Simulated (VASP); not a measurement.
# BiOs2 (Fd-3m) in VASP: single point with PBE

Aim: the single point of BiOs2 with PBE.

Program: VASP 6.6.1. These are calculated values, not measurements. Logs are shortened: lines on timing, memory, paths and dates and some standing lists are left out, and cuts for length are marked.

### 1 The cell of the first run

It takes space group Fd-3m (No. 227, cubic). The conventional cell has a = 7.737 Å, b = 7.737 Å, c = 7.737 Å, α = 90.00°, β = 90.00°, γ = 90.00°. Within 4.2 Å of Bi (site symmetry -43m) lie 12 Os at 3.21 Å and 4 Bi at 3.35 Å. Within 3.6 Å of Os (site symmetry -3m) lie 6 Os at 2.74 Å and 6 Bi at 3.21 Å.

### 2 Single point, PBE

The input, INCAR:

```
  PREC = Accurate
  ENCUT = 600
  EDIFF = 1E-6
  ISMEAR = 0
  SIGMA = 0.1
  LREAL = F
  LASPH = T
  NELM = 120
  ALGO = Normal
  ISIF = 2
  LWAVE = F
  LCHARG = F
  GGA = PE
  NBANDS = 40
  GGA_COMPAT = F
```

The input, KPOINTS:

```
Automatic mesh
0
Gamma
  4 4 4
```

The input, POSCAR:

```
BiOs2
1.0
    0.0000000000      3.8683908263      3.8683908263
    3.8683908263      0.0000000000      3.8683908263
    3.8683908263      3.8683908263      0.0000000000
Bi Os
2 4
Direct
    0.0000000000      0.0000000000      0.0000000000
    0.2500000000      0.2500000000      0.2500000000
    0.6250000000      0.6250000000      0.6250000000
    0.1250000000      0.6250000000      0.6250000000
    0.6250000000      0.6250000000      0.1250000000
    0.6250000000      0.1250000000      0.6250000000
```

Potentials or basis: VASP PAW PBE potentials, release 64 (Bi_d, Os).

Launch:

```sh
$ cat potpaw_PBE.64/Bi_d/POTCAR potpaw_PBE.64/Os/POTCAR > POTCAR
$ mpirun -np 1 vasp_std > vasp.out
```

OUTCAR:

```text
PREC = Accurate
   ENCUT = 600
   EDIFF = 1E-6
   ISMEAR = 0
   LREAL = F
   LASPH = T
   NELM = 120
   ISIF = 2
   GGA = PE

 ion  position               nearest neighbor table
   1  0.000  0.000  0.000-   3 3.21   5 3.21   6 3.21   3 3.21   4 3.21   5 3.21   3 3.21   4 3.21
                             6 3.21   4 3.21   5 3.21   6 3.21   2 3.35   2 3.35   2 3.35   2 3.35
   2  0.250  0.250  0.250-   4 3.21   5 3.21   6 3.21   3 3.21   4 3.21   6 3.21   3 3.21   4 3.21
                             5 3.21   3 3.21   5 3.21   6 3.21   1 3.35   1 3.35   1 3.35   1 3.35
   3  0.625  0.625  0.625-   4 2.74   5 2.74   6 2.74   5 2.74   6 2.74   4 2.74   1 3.21   2 3.21
                             1 3.21   2 3.21   1 3.21   2 3.21
   4  0.125  0.625  0.625-   3 2.74   5 2.74   6 2.74   3 2.74   5 2.74   6 2.74   2 3.21   1 3.21
                             1 3.21   2 3.21   2 3.21   1 3.21
   5  0.625  0.625  0.125-   3 2.74   3 2.74   4 2.74   6 2.74   6 2.74   4 2.74   1 3.21   2 3.21
                             1 3.21   2 3.21   1 3.21   2 3.21
   6  0.625  0.125  0.625-   3 2.74   5 2.74   3 2.74   4 2.74   5 2.74   4 2.74   2 3.21   1 3.21
                             2 3.21   2 3.21   1 3.21   1 3.21

  LATTYP: Found a face centered cubic cell.
 ALAT       =     7.7367816526

  Lattice vectors:

 A1 = (   0.0000000000,   3.8683908263,   3.8683908263)
 A2 = (   3.8683908263,   0.0000000000,   3.8683908263)
 A3 = (   3.8683908263,   3.8683908263,   0.0000000000)

Analysis of symmetry for initial positions (statically):
=====================================================================
 Subroutine PRICEL returns:
 Original cell was already a primitive cell.

 Routine SETGRP: Setting up the symmetry group for a
 face centered cubic supercell.

 Subroutine GETGRP returns: Found 48 space group operations
 (whereof 24 operations were pure point group operations)
 out of a pool of 48 trial point group operations.

The static configuration has the point symmetry T_d .
 The point group associated with its full space group is O_h .

Analysis of symmetry for dynamics (positions and initial velocities):
=====================================================================
 Subroutine PRICEL returns:
 Original cell was already a primitive cell.

 Routine SETGRP: Setting up the symmetry group for a
 face centered cubic supercell.

 Subroutine GETGRP returns: Found 48 space group operations
 (whereof 24 operations were pure point group operations)
 out of a pool of 48 trial point group operations.

The dynamic configuration has the point symmetry T_d .
 The point group associated with its full space group is O_h .

 Subroutine INISYM returns: Found 48 space group operations
 (whereof 24 operations are pure point group operations),
 and found     1 'primitive' translations

----------------------------------------------------------------------------------------

                                     Primitive cell

  volume of cell :     115.7767

  direct lattice vectors                    reciprocal lattice vectors
     0.000000000  3.868390826  3.868390826    -0.129252711  0.129252711  0.129252711
     3.868390826  0.000000000  3.868390826     0.129252711 -0.129252711  0.129252711
     3.868390826  3.868390826  0.000000000     0.129252711  0.129252711 -0.129252711

  length of vectors
     5.470730771  5.470730771  5.470730771     0.223872262  0.223872262  0.223872262

  position of ions in fractional coordinates (direct lattice)
     0.000000000  0.000000000  0.000000000
     0.250000000  0.250000000  0.250000000
     0.625000000  0.625000000  0.625000000
     0.125000000  0.625000000  0.625000000
     0.625000000  0.625000000  0.125000000
     0.625000000  0.125000000  0.625000000

  ion indices of the primitive-cell ions
   primitive index   ion index
                 1           1
                 2           2
                 3           3
                 4           4
                 5           5
                 6           6

----------------------------------------------------------------------------------------

 KPOINTS: Automatic mesh

Automatic generation of k-mesh.
 Grid dimensions read from file:
 generate k-points for:    4    4    4

 Generating k-lattice:

  Cartesian coordinates                     Fractional coordinates (reciprocal lattice)
    -0.032313178  0.032313178  0.032313178     0.250000000  0.000000000  0.000000000
     0.032313178 -0.032313178  0.032313178     0.000000000  0.250000000  0.000000000
     0.032313178  0.032313178 -0.032313178     0.000000000  0.000000000  0.250000000

  Length of vectors
     0.055968065  0.055968065  0.055968065

  Shift w.r.t. Gamma in fractional coordinates (k-lattice)
     0.000000000  0.000000000  0.000000000

 Subroutine IBZKPT returns following result:
 ===========================================

 Found      8 irreducible k-points:

 Following reciprocal coordinates:
            Coordinates               Weight
  0.000000  0.000000  0.000000      1.000000
  0.250000  0.000000  0.000000      8.000000
  0.500000  0.000000  0.000000      4.000000
  0.250000  0.250000  0.000000      6.000000
  0.500000  0.250000  0.000000     24.000000
 -0.250000  0.250000  0.000000     12.000000
  0.500000  0.500000  0.000000      3.000000
 -0.250000  0.500000  0.250000      6.000000
   k-points           NKPTS =      8   k-points in BZ     NKDIM =      8   number of bands    NBANDS=     40
   number of dos      NEDOS =    301   number of ions     NIONS =      6
   total plane-waves  NPLWV = 110592
   dimension x,y,z NGX =    48 NGY =   48 NGZ =   48
   dimension x,y,z NGXF=    96 NGYF=   96 NGZF=   96
   ions per type =               2   4
   NGX,Y,Z   is equivalent  to a cutoff of  14.59, 14.59, 14.59 a.u.
   NGXF,Y,Z  is equivalent  to a cutoff of  29.17, 29.17, 29.17 a.u.
 SYSTEM =  unknown system
   PREC   = accura    normal or accurate (medium, high low for compatibility)
   ISTART =      0    job   : 0-new  1-cont  2-samecut
   ICHARG =      2    charge: 1-file 2-atom 10-const
   ISPIN  =      1    spin polarized calculation?
   LNONCOLLINEAR =      F non collinear calculations
   LSORBIT =      F    spin-orbit coupling
   LASPH  =      T    aspherical Exc in radial PAW
   ENCUT  =  600.0 eV  44.10 Ry    6.64 a.u.  10.93 10.93 10.93*2*pi/ulx,y,z
   NELM   =    120;   NELMIN=  2; NELMDL= -5     # of ELM steps
   EDIFF  = 0.1E-05   stopping-criterion for ELM
   LREAL  =      F    real-space projection
   EDIFFG = 0.1E-04   stopping-criterion for IOM
   NSW    =      0    number of steps for IOM
   IBRION =     -1    ionic relax: 0-MD 1-quasi-New 2-CG
   NFREE  =      0    steps in history (QN), initial steepest desc. (CG)
   ISIF   =      2    stress and relaxation
   ISYM   =      2    0-nonsym 1-usesym 2-fastsym
   POTIM  = 0.5000    time-step for ionic-motion
   TEBEG  =    0.0;   TEEND  =   0.0 temperature during run
   PSTRESS=    0.0 pullay stress
   NELECT =      62.0000    total number of electrons
   NUPDOWN=      -1.0000    fix difference up-down
   EMIN   =  10.00;   EMAX   =-10.00  energy-range for DOS
   EFERMI =   0.00;   METHOD = LEGACY
   ISMEAR =     0;   SIGMA  =   0.10  broadening in eV -4-tet -1-fermi 0-gaus
   EFERMI_NEDOS =   21; number of points for ismear=-14 and -15
   IALGO  =     38    algorithm
   IMIX   =      4    mixing-type and parameters
     AMIX     =   0.40;   BMIX     =  1.00
     AMIX_MAG =   1.60;   BMIX_MAG =  1.00
  volume/ion in A,a.u.               =      19.30       130.22
  Fermi-wavevector in a.u.,A,eV,Ry     =   1.329429  2.512256 24.046674  1.767381
  Thomas-Fermi vector in A             =   2.458592
   LORBIT       =      0    0 simple, 1 ext, 2 COOP (PROOUT), +10 PAW based schemes
   GGA     = PE    functional components
   LHFCALC =     F    Hartree Fock is set to
   AEXX    =    0.0000 exact exchange contribution
   IVDW    =     0    specifies the selected vdW correction
   LEPSILON=     F    determine dielectric tensor
   LRPA    =     F    only Hartree local field effects (RPA)
 non-spin polarized calculation
 Gauss-broadening in eV      SIGMA  =   0.10
  energy-cutoff  :      600.00
  volume of cell :      115.78
 maximum number of plane-waves:      3895
 NGX is ok and might be reduce to    48

 number of electron      62.0000002 magnetization

 Free energy of the ion-electron system (eV)
  ---------------------------------------------------
  ext. energy  EPLUGINS =         0.00000000
  ---------------------------------------------------
  free energy    TOTEN  =       -46.96386638 eV

  energy without entropy =      -46.89594172  energy(sigma->0) =      -46.92990405

 E-fermi :   8.6997     XC(G=0): -12.3634

 val. band max:        8.6805035419   @ k =   0.0000   0.0000   0.0000
 cond. band min:       8.7180475196   @ k =   0.2500   0.0000   0.0000
 fundamental gap:      0.0375439777
 Fermi energy:         8.6996778149

 k-point     1 :       0.0000    0.0000    0.0000
  band No.  band energies     occupation
      1     -14.3625      2.00000
      2     -14.3625      2.00000
      3     -14.3625      2.00000
      4     -14.3308      2.00000
      5     -14.3308      2.00000
      6     -14.2379      2.00000
[... 32 lines left out ...]
     39      11.5441      0.00000
     40      11.6176      0.00000

 k-point     2 :       0.2500    0.0000    0.0000
  band No.  band energies     occupation
      1     -14.3695      2.00000
      2     -14.3695      2.00000
      3     -14.3564      2.00000
      4     -14.3209      2.00000
      5     -14.3209      2.00000
      6     -14.2522      2.00000
[... 247 lines left out ...]
     39      13.2481      0.00000
     40      13.2481      0.00000

 k-point     8 :      -0.2500    0.5000    0.2500
  band No.  band energies     occupation
      1     -14.3853      2.00000
      2     -14.3853      2.00000
      3     -14.3111      2.00000
      4     -14.3111      2.00000
      5     -14.2887      2.00000
      6     -14.2887      2.00000
[... 32 lines left out ...]
     39      12.9142      0.00000
     40      12.9142      0.00000

------------------------ aborting loop because EDIFF is reached ----------------------------------------

  FORCE on cell =-STRESS in cart. coord.  units (eV):
  Direction    XX          YY          ZZ          XY          YZ          ZX
  --------------------------------------------------------------------------------------
  -------------------------------------------------------------------------------------
  Total       -2.9144797     -2.9144797     -2.9144797      0.0000000      0.0000000      0.0000000
  in kB      -40.3320773    -40.3320773    -40.3320773      0.0000000      0.0000000      0.0000000
  external PRESSURE =     -40.3320773 kB  Pullay stress =       0.0000000 kB

 VOLUME and BASIS-vectors are now :
 -----------------------------------------------------------------------------
  energy-cutoff  :      600.00
  volume of cell :      115.78
      direct lattice vectors                 reciprocal lattice vectors
     0.000000000  3.868390826  3.868390826    -0.129252711  0.129252711  0.129252711
     3.868390826  0.000000000  3.868390826     0.129252711 -0.129252711  0.129252711
     3.868390826  3.868390826  0.000000000     0.129252711  0.129252711 -0.129252711

 POSITION                                       TOTAL-FORCE (eV/Angst)
 -----------------------------------------------------------------------------------
      0.00000      0.00000      0.00000         0.000000     -0.000000      0.000000
      1.93420      1.93420      1.93420        -0.000000     -0.000000     -0.000000
      4.83549      4.83549      4.83549        -0.000000      0.000000     -0.000000
      4.83549      2.90129      2.90129        -0.000000      0.000000     -0.000000
      2.90129      2.90129      4.83549        -0.000000      0.000000     -0.000000
      2.90129      4.83549      2.90129        -0.000000      0.000000     -0.000000
 -----------------------------------------------------------------------------------
    total drift:                               -0.000000      0.000000     -0.000000

  FREE ENERGIE OF THE ION-ELECTRON SYSTEM (eV)
  ---------------------------------------------------
  free  energy   TOTEN  =       -46.9638663757 eV

  energy  without entropy=      -46.8959417194  energy(sigma->0) =      -46.92990405
```

It took 63 s on 1 thread of Intel Xeon 8481C, shared host; peak memory 0.33 GiB.

What came out:

```yaml
Free_energy: -46.9639 eV
Pressure: -4.0 GPa
Band_gap_on_the_k_mesh: zero (bands 31 and 32 overlap by 0.82 eV)
```

Caveat: the cell stands under tension; spin-orbit coupling is left out, which moves the levels of the heavy elements.

The gap in the log of VASP goes by the Fermi energy; the results here count the filled bands.